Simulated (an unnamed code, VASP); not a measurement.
**Two plane-wave programs on ZrMo59S119**

```
Mo S Zr
1.0
    15.61164    0.00000    0.00000
     0.00000   16.22410    0.00000
     0.00000    0.00000   12.08270
Mo S Zr
59 119 1
Direct
  0.00005 0.22247 0.25131
  0.09998 0.05605 0.25090
  0.99985 0.11130 0.75032
  0.09988 0.27794 0.75022
  0.00086 0.55624 0.25105
  0.10018 0.38945 0.25127
  0.99983 0.44455 0.75011
  0.09983 0.61110 0.74967
  0.00017 0.88935 0.25032
  0.10003 0.72284 0.24982
  0.99975 0.77785 0.74983
  0.09981 0.94456 0.74995
  0.20027 0.22277 0.25129
  0.29968 0.05523 0.25091
  0.19985 0.11127 0.75008
  0.29990 0.27797 0.74990
  0.20017 0.55642 0.24987
  0.30068 0.39001 0.25011
  0.19994 0.44457 0.74972
  0.29997 0.61124 0.74938
  0.19968 0.88929 0.24982
  0.29995 0.72239 0.24628
  0.19982 0.77785 0.74946
  0.29986 0.94455 0.74963
  0.39959 0.22140 0.25074
  0.49958 0.05456 0.25085
  0.39981 0.11133 0.74991
  0.49984 0.27803 0.74985
  0.39893 0.55936 0.24156
  0.49926 0.38762 0.24915
  0.39999 0.44468 0.74956
  0.49978 0.61128 0.74943
  0.39921 0.88851 0.24967
  0.49598 0.72103 0.24141
  0.39986 0.77778 0.74934
  0.49983 0.94456 0.74958
  0.59965 0.22076 0.25091
  0.69963 0.05432 0.25110
  0.59980 0.11138 0.75002
  0.69979 0.27805 0.75014
  0.70003 0.38665 0.25137
  0.59973 0.44456 0.74955
  0.69979 0.61135 0.74945
  0.59915 0.88732 0.24986
  0.70041 0.72315 0.24896
  0.59979 0.77778 0.74946
  0.69978 0.94461 0.74983
  0.79999 0.22110 0.25128
  0.90012 0.05542 0.25095
  0.79983 0.11138 0.75028
  0.89981 0.27799 0.75037
  0.80181 0.55647 0.25133
  0.89980 0.38909 0.25153
  0.79971 0.44466 0.75007
  0.89975 0.61120 0.74986
  0.80026 0.88925 0.25041
  0.90058 0.72295 0.25050
  0.79973 0.77788 0.74971
  0.89976 0.94460 0.75008
  0.99979 0.22243 0.62029
  0.09976 0.05578 0.62006
  0.00001 0.11127 0.38109
  0.10022 0.27828 0.38118
  0.99989 0.22244 0.88045
  0.09992 0.05563 0.88025
  0.99995 0.11163 0.12098
  0.10006 0.27826 0.12143
  0.99975 0.55557 0.61981
  0.09980 0.38897 0.61996
  0.00017 0.44497 0.38117
  0.10122 0.61211 0.38054
  0.99983 0.55575 0.88004
  0.10000 0.38916 0.88017
  0.99990 0.44464 0.12144
  0.09977 0.61146 0.12013
  0.99974 0.88907 0.61992
  0.09971 0.72228 0.61961
  0.00053 0.77835 0.38043
  0.10016 0.94462 0.38046
  0.99982 0.88893 0.88004
  0.09989 0.72227 0.87968
  0.00002 0.77845 0.11999
  0.09975 0.94537 0.12022
  0.19981 0.22240 0.62003
  0.29979 0.05578 0.61982
  0.20010 0.11140 0.38102
  0.30073 0.27902 0.38077
  0.19998 0.22242 0.88020
  0.29990 0.05560 0.87999
  0.19999 0.11173 0.12108
  0.29995 0.27812 0.12095
  0.19992 0.55564 0.61945
  0.30001 0.38906 0.61956
  0.20092 0.44549 0.38041
  0.30414 0.61282 0.37728
  0.19999 0.55573 0.87962
  0.30004 0.38920 0.87984
  0.19994 0.44469 0.12100
  0.29765 0.61106 0.11551
  0.19973 0.88908 0.61959
  0.29989 0.72229 0.61918
  0.20099 0.77760 0.37860
  0.29979 0.94359 0.38051
  0.19991 0.88890 0.87973
  0.29985 0.72234 0.87948
  0.19870 0.77888 0.11868
  0.29949 0.94500 0.11997
  0.39986 0.22242 0.61976
  0.49986 0.05582 0.61980
  0.39972 0.11044 0.38093
  0.49926 0.27720 0.38002
  0.39986 0.22245 0.88005
  0.49978 0.05561 0.87993
  0.39968 0.11039 0.12080
  0.49959 0.27599 0.12053
  0.40006 0.55581 0.61889
  0.49981 0.38902 0.61936
  0.40286 0.45099 0.37601
  0.40000 0.55587 0.87953
  0.49990 0.38913 0.87990
  0.39975 0.44465 0.11830
  0.49525 0.61354 0.10955
  0.39984 0.88896 0.61936
  0.49979 0.72211 0.61885
  0.40054 0.77362 0.37715
  0.49947 0.94289 0.38024
  0.39987 0.88890 0.87952
  0.49975 0.72218 0.87947
  0.39888 0.77987 0.11542
  0.49974 0.94395 0.12057
  0.59989 0.22251 0.61987
  0.69988 0.05584 0.62004
  0.59954 0.10980 0.38108
  0.69982 0.27600 0.38112
  0.59975 0.22251 0.88020
  0.69972 0.05566 0.88013
  0.59975 0.10980 0.12087
  0.70018 0.27610 0.12125
  0.59962 0.55577 0.61907
  0.69985 0.38900 0.61975
  0.59855 0.44048 0.38331
  0.70265 0.61404 0.38328
  0.59974 0.55578 0.87952
  0.69959 0.38922 0.88016
  0.60068 0.44085 0.11822
  0.70330 0.61200 0.11805
  0.59987 0.88894 0.61947
  0.69978 0.72242 0.61927
  0.59535 0.77179 0.37596
  0.69904 0.94261 0.38062
  0.59972 0.88885 0.87969
  0.69977 0.72229 0.87977
  0.59945 0.77753 0.11797
  0.69947 0.94378 0.12058
  0.79986 0.22248 0.62019
  0.89982 0.05583 0.62020
  0.79974 0.10998 0.38108
  0.89980 0.27768 0.38119
  0.79973 0.22249 0.88047
  0.89980 0.05568 0.88034
  0.79974 0.11028 0.12113
  0.89983 0.27785 0.12153
  0.79982 0.55566 0.61964
  0.89974 0.38903 0.62012
  0.79931 0.44474 0.38047
  0.90132 0.61207 0.38099
  0.79960 0.55589 0.88001
  0.89971 0.38922 0.88039
  0.79947 0.44460 0.12257
  0.90117 0.61149 0.12096
  0.79982 0.88911 0.61978
  0.89971 0.72230 0.61968
  0.79981 0.77838 0.37982
  0.90017 0.94439 0.38074
  0.79968 0.88896 0.87998
  0.89968 0.72231 0.87994
  0.80087 0.77867 0.12013
  0.90016 0.94488 0.12036
  0.59541 0.55792 0.25081
```

Alike in both runs: functional PBE; k mesh 1 × 1 × 1; occupations fermi-dirac, width 0.01 eV; no spin polarisation.

The unnamed code relaxed the structure, and its values are those at the end. VASP's run is a single point on that final structure, the one shown.

```csv
,VASP,unnamed code
version,VASP 6.6.1,unnamed code
potentials or method,"VASP PAW PBE potentials, release 64 (Mo_sv, S, Zr_sv)",plane-wave PAW DFT
plane-wave cutoff (eV),400,420
valence electrons in the cell,1552,1552
```

The unnamed code gave:

- rms of the force components (eV/Å): 0.001

**Question.** Which values does VASP return?

**Answer.** rms of the force components (eV/Å): 0.006.

Cost of the runs:

|  | unnamed code | VASP |
| --- | --- | --- |
| wall time | 11 s | not given |
| run on | 4 threads | 1 MPI rank |
| processor | AMD EPYC 7R13 (Zen 3) | AMD EPYC 7R13 (Zen 3) |
| GPUs | 1 NVIDIA H100 GPU | 1 NVIDIA H100 GPU |
| launch command | not recorded | `mpirun -np 1 vasp_gam > vasp.out` |

Each time is that of a single run on a host shared with other jobs, which can slow it. The unnamed code's time covers its whole relaxation, of 5 steps. The unnamed code was a development build. These times show the scale of the cost.
